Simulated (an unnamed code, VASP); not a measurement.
# PtS2 in VASP and in the unnamed code

The input INCAR:

```
SYSTEM = PtS2
ALGO     = Normal         ! electronic algorithm
EDIFF    = 1E-6           ! SCF threshold, eV
EDIFFG   = -0.01          ! ionic threshold
ENCUT    = 520            ! plane-wave cutoff, eV
GGA      = PE             ! functional
IBRION   = 2              ! ionic algorithm
ISIF     = 2              ! what is computed and relaxed
ISMEAR   = 0              ! smearing method
LASPH    = .TRUE.         ! aspherical terms in the spheres
LCHARG   = .FALSE.        ! write CHGCAR
LREAL    = .FALSE.        ! projectors in reciprocal space
LWAVE    = .FALSE.        ! write WAVECAR
NELM     = 80             ! most SCF steps
NSW      = 50             ! ionic steps
PREC     = Accurate       ! precision mode
SIGMA    = 0.05           ! smearing width, eV
```

The input KPOINTS:

```
k-points
0
G
  9 9 4
  0 0 0
```

File POSCAR:

```
PtS2
1.0
    3.7018000000      0.0000000000      0.0000000000
   -1.8509000000      3.2058528397      0.0000000000
    0.0000000000      0.0000000000      6.1718000000
Pt S
1 2
Direct
    0.0000000000      0.0000000000      0.0000000000
    0.3333333333      0.6666666667      0.1889525212
    0.6666666667      0.3333333333      0.8110474788
```

Input for the unnamed code:

```yaml
crystal:
  lattice:
    - [3.7018, 0.0, 0.0]
    - [-1.8509, 3.2058528397, 0.0]
    - [0.0, 0.0, 6.1718]
  atoms:
    - { symbol: Pt, position: [0.0, 0.0, 0.0] }
    - { symbol: S, position: [0.3333333333, 0.6666666667, 0.1889525212] }
    - { symbol: S, position: [0.6666666667, 0.3333333333, 0.8110474788] }
basis:
  ecutwfc: 420
kpoints:
  mp_grid: { grid: [9, 9, 4] }
hamiltonian:
  xc: pbe
  pseudopotentials: { kind: paw }
scf:
  occupations: { method: gaussian, width: 0.05 }
output:
  forces: true
  stress: true
  eigenvalues: true
  write_density: true
  write_potential: true
  elf: true
  volumetric_format: npy
relax:
  adjacent_minimum: "off"
  f_tol: 0.01
  max_steps: 30
```

Alike in both runs: task relaxation of the atoms; functional PBE; k mesh 9 × 9 × 4; occupations gaussian, width 0.05 eV; no spin polarisation.

|  | VASP | unnamed code |
| --- | --- | --- |
| version | VASP 6.6.1 | unnamed code |
| potentials or method | VASP PAW PBE potentials, release 64 (Pt, S) | scalar-relativistic, plane waves, PAW |
| plane-wave cutoff (eV) | 520 | 420 |
| valence electrons in the cell | 22 | 30 |

|  | VASP | unnamed code | unnamed code less VASP |
| --- | --- | --- | --- |
| gap on the k mesh at the Fermi level, each at its own relaxed structure (eV) | 1.26 | 1.26 | +0.001 |

VASP's potentials hold 22 valence electrons a cell and the unnamed code's 30, so a difference there can come from the potentials and not from the codes. The unnamed code's warnings: stress scf threshold loose.

Spin-orbit coupling is off throughout.

Time and hardware:

|  | VASP | unnamed code |
| --- | --- | --- |
| wall time | not given | 20 s |
| run on | 1 core | 1 thread |
| processor | Intel Xeon (Emerald Rapids) | Arm Neoverse N1 |
| launch command | `mpirun -np 1 vasp_std > vasp.out` | `dft run input.yaml --threads 1 --pin off --max-ram 2048MiB --backend cpu --events-out ev --progress --plain --runs-dir out` |

Each time is that of a single run on a host shared with other jobs, which can slow it. The unnamed code's time covers its whole relaxation, of 3 steps. The unnamed code was a development build.
